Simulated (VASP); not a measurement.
A run of VASP 6.6.1:

Contents of INCAR:

```
ALGO = Normal
EDIFF = 1E-6
ENCUT = 500
GGA_COMPAT = F
ISIF = 2
ISMEAR = 1
LASPH = T
LCHARG = F
LREAL = F
LWAVE = F
NBANDS = 11
NELM = 120
PREC = Accurate
SIGMA = 0.1
```

File KPOINTS:

```
k-points
0
Gamma
  8 8 9
```

POSCAR

```
Pt
1.0
   -0.0426007655      1.9478356133      2.0039388081
    1.9613781092     -0.0243905159      1.9857285585
    1.9540559461      1.9223032006     -0.0170683528
Pt
1
Direct
    0.0000000000      0.0000000000      0.0000000000
```

Potentials or basis: VASP PAW LDA potentials, release 64 (Pt).

Run with:

```console
$ cat potpaw_LDA.64/Pt/POTCAR > POTCAR
$ mpirun -np 1 vasp_std > vasp.out
```

Hardware: 1 thread of Intel Xeon 8481C, on a shared host.

Question: How long does it take, and how much memory?

Answer: Wall time 17 s on 1 thread of Intel Xeon 8481C, on a shared host, peak memory 0.16 GiB. Counts: scf iterations 10, k points 290.
